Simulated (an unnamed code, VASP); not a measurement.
# MgSe in VASP and in the unnamed code

File INCAR:

```
PREC = Accurate ; ENCUT = 520
EDIFF = 1E-6 ; ISMEAR = 0
SIGMA = 0.02 ; LREAL = F
LASPH = T ; NELM = 120
ALGO = Normal ; ISIF = 2
LWAVE = F ; LCHARG = F
LDIPOL = T ; IDIPOL = 3
DIPOL = 0.5 0.5 0.500 ; GGA = PE
IVDW = 12 ; NBANDS = 11
GGA_COMPAT = F ; NELMDL = -8
```

File KPOINTS:

```
Automatic mesh
0
Gamma
  6 6 1
```

Contents of POSCAR:

```
MgSe
1.0
    3.9730000000      0.0000000000      0.0000000000
   -1.9865000000      3.4407189292      0.0000000000
    0.0000000000      0.0000000000     28.0000000000
Mg Se
1 1
Direct
    0.3333333333      0.6666666667      0.5127500000
    0.6666666667      0.3333333333      0.4872500000
```

Input for the unnamed code:

```yaml
crystal:
  lattice:
    - [3.973, 0.0, 0.0]
    - [-1.9865, 3.4407189292, 0.0]
    - [0.0, 0.0, 28.0]
  atoms:
    - { symbol: Mg, position: [0.3333333333, 0.6666666667, 0.51275] }
    - { symbol: Se, position: [0.6666666667, 0.3333333333, 0.48725] }
  periodic: [true, true, false]
basis:
  ecutwfc: 420
kpoints:
  mp_grid: { grid: [6, 6, 1] }
hamiltonian:
  xc: pbe
  dispersion: d3bj
scf:
  occupations: { method: gaussian, width: 0.02 }
output:
  forces: true
  stress: true
  eigenvalues: true
```

Alike in both runs: task single point; functional PBE; dispersion D3(BJ); k mesh 6 × 6 × 1; occupations gaussian, width 0.02 eV; no spin polarisation.

```csv
,VASP,unnamed code
version,VASP 6.6.1,unnamed code
potentials or method,"VASP PAW PBE potentials, release 64 (Mg, Se)","scalar-relativistic, plane waves, PAW"
plane-wave cutoff (eV),520,420
valence electrons in the cell,8,26
```

VASP gave:

```
gap on the k mesh at the Fermi level (eV) : 2.38
least direct gap on the mesh (eV)         : 2.38
rms of the force components (eV/Å)        : 0.070
```

Question: What did the unnamed code give for the same quantities?

Answer: gap on the k mesh at the Fermi level (eV): 2.39; least direct gap on the mesh (eV): 2.39; rms of the force components (eV/Å): 0.067.

Atom by atom the forces differ by 0.003 eV/Å (rms over components). VASP's potentials hold 8 valence electrons a cell and the unnamed code's 26, so a difference there can come from the potentials and not from the codes.

How long it took:

|  | VASP | unnamed code |
| --- | --- | --- |
| wall time | not given | 4.9 s |
| run on | 1 core | 1 thread |
| processor | Intel Xeon 8259CL | Arm Neoverse V1 |
| launch command | `mpirun -np 1 vasp_std > vasp.out` | `dft run input.yaml --threads 1 --pin off --max-ram 3072MiB --backend cpu --events-out ev --progress --plain --runs-dir out` |

Each run was timed once on a host shared with other jobs, which can slow it. A time includes anything else that the run computed. The unnamed code was a development build.
